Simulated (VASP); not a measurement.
**WS2: relaxation of the atoms with PBE**

The system is WS2.

```
W S
1.0
     3.18778    0.00000    0.00000
    -1.59389    2.76069    0.00000
     0.00000    0.00000   14.57388
W S
2 4
Cartesian
  0.0000 1.8405 3.6435
  1.5939 0.9202 10.9304
  0.0000 1.8405 9.3907
  1.5939 0.9202 2.1038
  0.0000 1.8405 12.4701
  1.5939 0.9202 5.1831
```

This cell differs from its parent crystal: strain along c alone, the other axes held: -2.0 %.

| Item | Value |
| --- | --- |
| Program | VASP 6.6.1 |
| Task | relaxation of the atoms |
| Functional | PBE |
| Potentials or basis | VASP PAW PBE potentials, release 64 (W_sv, S) |
| Cutoff | 520 eV |
| k mesh | 12 × 12 × 2 |
| Occupations | gaussian, width 0.02 eV |
| Spin | no spin polarisation |
| Dipole correction | no |
| Further INCAR settings | ALGO = Normal; EDIFF = 1e-06; IBRION = 2; EDIFFG = -0.008; NSW = 60 |

The energy gained by relaxing is 6.6 meV/atom, the ionic steps are 3 and the pressure after relaxing is 0.0 GPa. The band gap on the k mesh is 1.61 eV (least direct gap 1.80 eV).

The path:
```tsv
step	energy change (eV)	largest force (eV/Å)	pressure (GPa)
1	0.0000	0.6396	2.81
2	-0.0397	0.0130	0.03
3	-0.0397	0.0004	-0.03
```

Final structure:
```
W S
1.0
     3.18778    0.00000    0.00000
    -1.59389    2.76069    0.00000
     0.00000    0.00000   14.57388
W S
2 4
Direct
  0.33333 0.66667 0.25000
  0.66667 0.33333 0.75000
  0.33333 0.66667 0.64219
  0.66667 0.33333 0.14219
  0.33333 0.66667 0.85781
  0.66667 0.33333 0.35781
```

Levels at points of the mesh, in eV from the valence-band top:
| k point | band 22 | band 23 | band 24 | band 25 | band 26 | band 27 | band 28 | band 29 | band 30 | band 31 |
| --- | --- | --- | --- | --- | --- | --- | --- | --- | --- | --- |
| (0.00, 0.00, 0.00) | -1.82 | -1.82 | -1.82 | -0.47 | 0.00 | 2.67 | 2.67 | 2.67 | 2.67 | 2.81 |
| (0.50, 0.00, 0.00) | -2.34 | -1.49 | -1.47 | -1.14 | -1.12 | 2.63 | 2.63 | 3.04 | 3.11 | 3.70 |
| (0.00, 0.00, 0.50) | -1.82 | -1.82 | -1.82 | -0.20 | -0.20 | 2.67 | 2.67 | 2.67 | 2.67 | 2.81 |
| (0.50, 0.00, 0.50) | -2.35 | -1.48 | -1.48 | -1.13 | -1.13 | 2.63 | 2.63 | 3.08 | 3.08 | 3.82 |

Wall time 62 s on 4 MPI ranks on Intel(R) Xeon(R) Platinum 8259CL CPU @ 2.50GHz (Skylake/Cascade Lake), on a shared host, peak memory 0.32 GiB a rank.

Caveat: the cell differs from its parent crystal (strain along c alone, the other axes held: -2.0 %); spin-orbit coupling is left out, which moves the levels of the heavy elements; this functional lacks dispersion, which binds layers or chains, so the pressure and a relaxed spacing across them are unreliable. A k mesh can miss the band edges.
